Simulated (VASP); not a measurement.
# Mg3S2 (R-3c) in VASP: single point with PBE

Aim: the single point of Mg3S2 with PBE.

All numbers are computed with VASP 6.6.1; they aren't measurements. Logs are shortened: lines on timing, memory, paths and dates and some standing lists are left out, and cuts for length are marked.

## 1. The cell of the first run

The structure is trigonal, space group R-3c (No. 167). Conventional cell: a = 6.238 Å, b = 6.238 Å, c = 18.897 Å, α = 90.00°, β = 90.00°, γ = 120.00°. Mg (site symmetry 2) has 4 S at 2.54 to 2.70 Å within 3.3 Å. S (site symmetry 3) has 6 Mg at 2.54 to 2.70 Å and 1 S at 3.34 Å within 3.4 Å.

The cell was generated, and may not be a known phase.

## 2. Single point, PBE

INCAR reads:

```
SYSTEM = Mg3S2
ALGO = Normal
EDIFF = 1E-6
ENCUT = 600
GGA = PE
GGA_COMPAT = .False.
ISIF = 2
ISMEAR = 0
LASPH = .True.
LCHARG = .True.
LELF = .True.
LREAL = .False.
LVHAR = .True.
LWAVE = .False.
NBANDS = 29
NELM = 120
PREC = Accurate
SIGMA = 0.2
```

KPOINTS reads:

```
k-points
0
Gamma
  3 3 3
  0 0 0
```

POSCAR reads:

```
Mg3S2
1.0
    3.1191855599      1.8008626227      6.2989140343
   -3.1191855599      1.8008626227      6.2989140343
    0.0000000000     -3.6017252454      6.2989140343
Mg S
6 4
Direct
    0.7500000000      0.0895623971      0.4104376029
    0.0895623971      0.4104376029      0.7500000000
    0.4104376029      0.7500000000      0.0895623971
    0.2500000000      0.9104376029      0.5895623971
    0.9104376029      0.5895623971      0.2500000000
    0.5895623971      0.2500000000      0.9104376029
    0.6616527116      0.6616527116      0.6616527116
    0.8383472884      0.8383472884      0.8383472884
    0.3383472884      0.3383472884      0.3383472884
    0.1616527116      0.1616527116      0.1616527116
```

Potentials or basis: VASP PAW PBE potentials, release 64 (Mg, S).

The run is started by

```bash
> cat potpaw_PBE.64/Mg/POTCAR potpaw_PBE.64/S/POTCAR > POTCAR
> mpirun -np 1 vasp_std > vasp.out
```

OUTCAR:

```text
SYSTEM = Mg3S2
   EDIFF = 1E-6
   ENCUT = 600
   GGA = PE
   ISIF = 2
   ISMEAR = 0
   LASPH = .True.
   LREAL = .False.
   NELM = 120
   PREC = Accurate

 ion  position               nearest neighbor table
   1  0.750  0.090  0.410-   9 2.54  10 2.54   7 2.70   8 2.70   3 3.57   3 3.57   2 3.57   2 3.57

   2  0.090  0.410  0.750-   9 2.54  10 2.54   7 2.70   8 2.70   1 3.57   3 3.57   3 3.57   1 3.57

   3  0.410  0.750  0.090-  10 2.54   9 2.54   7 2.70   8 2.70   1 3.57   1 3.57   2 3.57   2 3.57

   4  0.250  0.910  0.590-   7 2.54   8 2.54   9 2.70  10 2.70   6 3.57   6 3.57   5 3.57   5 3.57

   5  0.910  0.590  0.250-   7 2.54   8 2.54   9 2.70  10 2.70   6 3.57   4 3.57   4 3.57   6 3.57

   6  0.590  0.250  0.910-   8 2.54   7 2.54   9 2.70  10 2.70   4 3.57   4 3.57   5 3.57   5 3.57

   7  0.662  0.662  0.662-   4 2.54   6 2.54   5 2.54   2 2.70   3 2.70   1 2.70
   8  0.838  0.838  0.838-   6 2.54   4 2.54   5 2.54   2 2.70   3 2.70   1 2.70
   9  0.338  0.338  0.338-   1 2.54   3 2.54   2 2.54   5 2.70   4 2.70   6 2.70
  10  0.162  0.162  0.162-   3 2.54   1 2.54   2 2.54   5 2.70   4 2.70   6 2.70

  LATTYP: Found a trigonal (rhomboedric) cell.
 ALAT       =     7.2559453384
 COS(alpha) =     0.6304064238

  Lattice vectors:

 A1 = (   3.1191855599,   1.8008626227,   6.2989140343)
 A2 = (  -3.1191855599,   1.8008626227,   6.2989140343)
 A3 = (   0.0000000000,  -3.6017252454,   6.2989140343)

Analysis of symmetry for initial positions (statically):
=====================================================================
 Subroutine PRICEL returns:
 Original cell was already a primitive cell.

 Routine SETGRP: Setting up the symmetry group for a
 trigonal (rhombohedral) supercell.

 Subroutine GETGRP returns: Found 12 space group operations
 (whereof  6 operations were pure point group operations)
 out of a pool of 12 trial point group operations.

The static configuration has the point symmetry S_6 .
 The point group associated with its full space group is D_3d.

Analysis of symmetry for dynamics (positions and initial velocities):
=====================================================================
 Subroutine PRICEL returns:
 Original cell was already a primitive cell.

 Routine SETGRP: Setting up the symmetry group for a
 trigonal (rhombohedral) supercell.

 Subroutine GETGRP returns: Found 12 space group operations
 (whereof  6 operations were pure point group operations)
 out of a pool of 12 trial point group operations.

The dynamic configuration has the point symmetry S_6 .
 The point group associated with its full space group is D_3d.

 Subroutine INISYM returns: Found 12 space group operations
 (whereof  6 operations are pure point group operations),
 and found     1 'primitive' translations

----------------------------------------------------------------------------------------

                                     Primitive cell

  volume of cell :     212.2945

  direct lattice vectors                    reciprocal lattice vectors
     3.119185560  1.800862623  6.298914034     0.160298254  0.092548240  0.052919175
    -3.119185560  1.800862623  6.298914034    -0.160298254  0.092548240  0.052919175
     0.000000000 -3.601725245  6.298914034     0.000000000 -0.185096481  0.052919175

  length of vectors
     7.255945338  7.255945338  7.255945338     0.192512717  0.192512717  0.192512717

  position of ions in fractional coordinates (direct lattice)
     0.750000000  0.089562397  0.410437603
     0.089562397  0.410437603  0.750000000
     0.410437603  0.750000000  0.089562397
     0.250000000  0.910437603  0.589562397
     0.910437603  0.589562397  0.250000000
     0.589562397  0.250000000  0.910437603
     0.661652712  0.661652712  0.661652712
     0.838347288  0.838347288  0.838347288
     0.338347288  0.338347288  0.338347288
     0.161652712  0.161652712  0.161652712

  ion indices of the primitive-cell ions
   primitive index   ion index
                 1           1
                 2           2
                 3           3
                 4           4
                 5           5
                 6           6
                 7           7
                 8           8
                 9           9
                10          10

----------------------------------------------------------------------------------------

 KPOINTS: k-points

Automatic generation of k-mesh.
 Grid dimensions read from file:
 generate k-points for:    3    3    3

 Generating k-lattice:

  Cartesian coordinates                     Fractional coordinates (reciprocal lattice)
     0.053432751  0.030849413  0.017639725     0.333333333 -0.000000000  0.000000000
    -0.053432751  0.030849413  0.017639725    -0.000000000  0.333333333  0.000000000
     0.000000000 -0.061698827  0.017639725     0.000000000  0.000000000  0.333333333

  Length of vectors
     0.064170906  0.064170906  0.064170906

  Shift w.r.t. Gamma in fractional coordinates (k-lattice)
     0.000000000  0.000000000  0.000000000

 Subroutine IBZKPT returns following result:
 ===========================================

 Found      6 irreducible k-points:

 Following reciprocal coordinates:
            Coordinates               Weight
  0.000000  0.000000  0.000000      1.000000
  0.333333  0.000000  0.000000      6.000000
  0.333333  0.333333  0.000000      6.000000
 -0.333333  0.333333  0.000000      6.000000
  0.333333  0.333333  0.333333      2.000000
 -0.333333  0.333333  0.333333      6.000000
   k-points           NKPTS =      6   k-points in BZ     NKDIM =      6   number of bands    NBANDS=     29
   number of dos      NEDOS =    301   number of ions     NIONS =     10
   total plane-waves  NPLWV = 216000
   dimension x,y,z NGX =    60 NGY =   60 NGZ =   60
   dimension x,y,z NGXF=   120 NGYF=  120 NGZF=  120
   ions per type =               6   4
   NGX,Y,Z   is equivalent  to a cutoff of  13.75, 13.75, 13.75 a.u.
   NGXF,Y,Z  is equivalent  to a cutoff of  27.49, 27.49, 27.49 a.u.
 SYSTEM =  Mg3S2
   PREC   = accura    normal or accurate (medium, high low for compatibility)
   ISTART =      0    job   : 0-new  1-cont  2-samecut
   ICHARG =      2    charge: 1-file 2-atom 10-const
   ISPIN  =      1    spin polarized calculation?
   LNONCOLLINEAR =      F non collinear calculations
   LSORBIT =      F    spin-orbit coupling
   LASPH  =      T    aspherical Exc in radial PAW
   ENCUT  =  600.0 eV  44.10 Ry    6.64 a.u.  14.49 14.49 14.49*2*pi/ulx,y,z
   NELM   =    120;   NELMIN=  2; NELMDL= -5     # of ELM steps
   EDIFF  = 0.1E-05   stopping-criterion for ELM
   LREAL  =      F    real-space projection
[... 7 lines left out ...]
   TEBEG  =    0.0;   TEEND  =   0.0 temperature during run
   PSTRESS=    0.0 pullay stress
   NELECT =      36.0000    total number of electrons
   NUPDOWN=      -1.0000    fix difference up-down
   EMIN   =  10.00;   EMAX   =-10.00  energy-range for DOS
   EFERMI =   0.00;   METHOD = LEGACY
   ISMEAR =     0;   SIGMA  =   0.20  broadening in eV -4-tet -1-fermi 0-gaus
   EFERMI_NEDOS =   21; number of points for ismear=-14 and -15
   IALGO  =     38    algorithm
   IMIX   =      4    mixing-type and parameters
     AMIX     =   0.40;   BMIX     =  1.00
     AMIX_MAG =   1.60;   BMIX_MAG =  1.00
  volume/ion in A,a.u.               =      21.23       143.26
  Fermi-wavevector in a.u.,A,eV,Ry     =   0.906142  1.712359 11.171644  0.821093
  Thomas-Fermi vector in A             =   2.029794
   LORBIT       =      0    0 simple, 1 ext, 2 COOP (PROOUT), +10 PAW based schemes
   GGA     = PE    functional components
   LHFCALC =     F    Hartree Fock is set to
   AEXX    =    0.0000 exact exchange contribution
   IVDW    =     0    specifies the selected vdW correction
   LEPSILON=     F    determine dielectric tensor
   LRPA    =     F    only Hartree local field effects (RPA)
 non-spin polarized calculation
 Gauss-broadening in eV      SIGMA  =   0.20
  energy-cutoff  :      600.00
  volume of cell :      212.29
 maximum number of plane-waves:      7116
 NGX is ok and might be reduce to    60
   NGX = 29   NGY = 29   NGZ = 29

 number of electron      36.0000000 magnetization

 Free energy of the ion-electron system (eV)
  ---------------------------------------------------
  ext. energy  EPLUGINS =         0.00000000
  ---------------------------------------------------
  free energy    TOTEN  =       -32.20216759 eV

  energy without entropy =      -32.10085365  energy(sigma->0) =      -32.15151062

 E-fermi :   4.7554     XC(G=0):  -8.8863

 val. band max:        4.6822596128   @ k =   0.3333   0.3333   0.0000
 cond. band min:       4.8150492429   @ k =  -0.3333   0.3333   0.3333
 fundamental gap:      0.1327896301
 Fermi energy:         4.7554387361

 k-point     1 :       0.0000    0.0000    0.0000
  band No.  band energies     occupation
      1     -10.1683      2.00000
      2      -9.4548      2.00000
      3      -9.2283      2.00000
      4      -8.8480      2.00000
      5      -2.2970      2.00000
      6      -1.4316      2.00000
[... 21 lines left out ...]
     28       9.0065      0.00000
     29       9.0065      0.00000

 k-point     2 :       0.3333    0.0000    0.0000
  band No.  band energies     occupation
      1      -9.9466      2.00000
      2      -9.5106      2.00000
      3      -9.2924      2.00000
      4      -9.0302      2.00000
      5      -1.9273      2.00000
      6      -1.5472      2.00000
[... 21 lines left out ...]
     28       8.6058      0.00000
     29       8.6588      0.00000

 k-point     3 :       0.3333    0.3333    0.0000
  band No.  band energies     occupation
      1      -9.9211      2.00000
      2      -9.4767      2.00000
      3      -9.3278      2.00000
      4      -9.0692      2.00000
      5      -2.0162      2.00000
      6      -1.9415      2.00000
[... 21 lines left out ...]
     28       9.0875      0.00000
     29       9.3645      0.00000

 k-point     4 :      -0.3333    0.3333    0.0000
  band No.  band energies     occupation
      1      -9.6678      2.00000
      2      -9.6640      2.00000
      3      -9.2504      2.00000
      4      -9.2452      2.00000
      5      -2.0884      2.00000
      6      -1.8980      2.00000
[... 21 lines left out ...]
     28       8.3949      0.00000
     29       8.4563      0.00000

 k-point     5 :       0.3333    0.3333    0.3333
  band No.  band energies     occupation
      1     -10.0186      2.00000
      2      -9.6792      2.00000
      3      -9.1097      2.00000
      4      -8.9363      2.00000
      5      -1.8783      2.00000
      6      -1.3770      2.00000
[... 21 lines left out ...]
     28       7.6661      0.00000
     29       9.9822      0.00000

 k-point     6 :      -0.3333    0.3333    0.3333
  band No.  band energies     occupation
      1      -9.7521      2.00000
      2      -9.7211      2.00000
      3      -9.1895      2.00000
      4      -9.1474      2.00000
      5      -1.8436      2.00000
      6      -1.7733      2.00000
[... 21 lines left out ...]
     28       8.2968      0.00000
     29       8.9989      0.00000

------------------------ aborting loop because EDIFF is reached ----------------------------------------

  FORCE on cell =-STRESS in cart. coord.  units (eV):
  Direction    XX          YY          ZZ          XY          YZ          ZX
  --------------------------------------------------------------------------------------
  -------------------------------------------------------------------------------------
  Total       -0.0121820     -0.0121820      0.3216543      0.0000000      0.0000000      0.0000000
  in kB       -0.0919369     -0.0919369      2.4275111      0.0000000      0.0000000      0.0000000
  external PRESSURE =       0.7478791 kB  Pullay stress =       0.0000000 kB

 VOLUME and BASIS-vectors are now :
 -----------------------------------------------------------------------------
  energy-cutoff  :      600.00
  volume of cell :      212.29
      direct lattice vectors                 reciprocal lattice vectors
     3.119185560  1.800862623  6.298914034     0.160298254  0.092548240  0.052919175
    -3.119185560  1.800862623  6.298914034    -0.160298254  0.092548240  0.052919175
     0.000000000 -3.601725245  6.298914034     0.000000000 -0.185096481  0.052919175

 POSITION                                       TOTAL-FORCE (eV/Angst)
 -----------------------------------------------------------------------------------
      2.06003      0.03365      7.87364        -0.006369      0.011032     -0.000000
     -1.00087     -1.80086      7.87364         0.012738      0.000000     -0.000000
     -1.05916      1.76721      7.87364        -0.006369     -0.011032     -0.000000
     -2.06003     -0.03365     11.02310         0.006369     -0.011032     -0.000000
      1.00087      1.80086     11.02310        -0.012738      0.000000     -0.000000
      1.05916     -1.76721     11.02310         0.006369      0.011032     -0.000000
      0.00000      0.00000     12.50308        -0.000000      0.000000      0.016311
      0.00000      0.00000     15.84203        -0.000000      0.000000     -0.016311
      0.00000      0.00000      6.39366        -0.000000      0.000000     -0.016311
      0.00000      0.00000      3.05471        -0.000000      0.000000      0.016311
 -----------------------------------------------------------------------------------
    total drift:                                0.000000      0.000000      0.000000

  FREE ENERGIE OF THE ION-ELECTRON SYSTEM (eV)
  ---------------------------------------------------
  free  energy   TOTEN  =       -32.2021675880 eV

  energy  without entropy=      -32.1008536458  energy(sigma->0) =      -32.15151062
```

Wall time 76 s (1 thread of Intel Xeon (Emerald Rapids), shared host); peak memory 0.48 GiB.

Results:

- Free energy: -32.2022 eV
- Pressure: 0.1 GPa
- Largest force: 0.016 eV/Å
- Band gap on the k mesh: zero (bands 18 and 19 overlap by 0.18 eV)

Forces on the atoms (eV/Å):
```
Mg  -0.006  0.011  0.000
Mg   0.013  0.000  0.000
Mg  -0.006 -0.011  0.000
Mg   0.006 -0.011  0.000
Mg  -0.013  0.000  0.000
Mg   0.006  0.011  0.000
S    0.000  0.000  0.016
S    0.000  0.000 -0.016
S    0.000  0.000 -0.016
S    0.000  0.000  0.016
```

Caveat: the k points lie up to 0.40 Å⁻¹ apart; semilocal functionals underestimate gaps, and a narrow one can read as zero.

The gap in the log of VASP goes by the Fermi energy; the results here count the filled bands.